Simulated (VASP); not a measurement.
A run of VASP 6.6.1:

Contents of INCAR:

```
SYSTEM = GeB4P
PREC = Accurate
ENCUT = 600
EDIFF = 1E-7
ISMEAR = 0
SIGMA = 0.1
LREAL = .False.
LASPH = .True.
NELM = 80
ALGO = Normal
ISIF = 3
LWAVE = .False.
LCHARG = .False.
GGA = PE
IBRION = 2
NSW = 100
EDIFFG = -0.01
```

Contents of KPOINTS:

```
regular mesh
0
Gamma
  14 14 6
  0 0 0
```

The input POSCAR:

```
GeB4P
1.0
    2.7657620716      0.0000000000      0.0000000000
    0.0000000000      2.7657620716      0.0000000000
    0.0000000000      0.0000000000      7.7918311950
Ge B P
1 4 1
Direct
    0.0000000000      0.0000000000      0.0000000000
    0.5000000000      0.0000000000      0.7058450068
    0.0000000000      0.5000000000      0.2941549932
    0.5000000000      0.0000000000      0.2941549932
    0.0000000000      0.5000000000      0.7058450068
    0.5000000000      0.5000000000      0.5000000000
```

Potentials or basis: VASP PAW PBE potentials, release 64 (Ge_d, B, P).

Launch:

```bash
$ cat potpaw_PBE.64/Ge_d/POTCAR potpaw_PBE.64/B/POTCAR potpaw_PBE.64/P/POTCAR > POTCAR
$ mpirun -np 1 vasp_std > vasp.out
```

Hardware: 1 thread of Intel(R) Xeon(R) Platinum 8559C (Emerald Rapids), on a shared host.

Task: Estimate the wall time of this run.

Result: Run time: 9.8 min on 1 thread of Intel(R) Xeon(R) Platinum 8559C (Emerald Rapids) (shared host), peak memory 0.35 GiB. Counts: scf iterations 88, k points 144, ion steps 11.
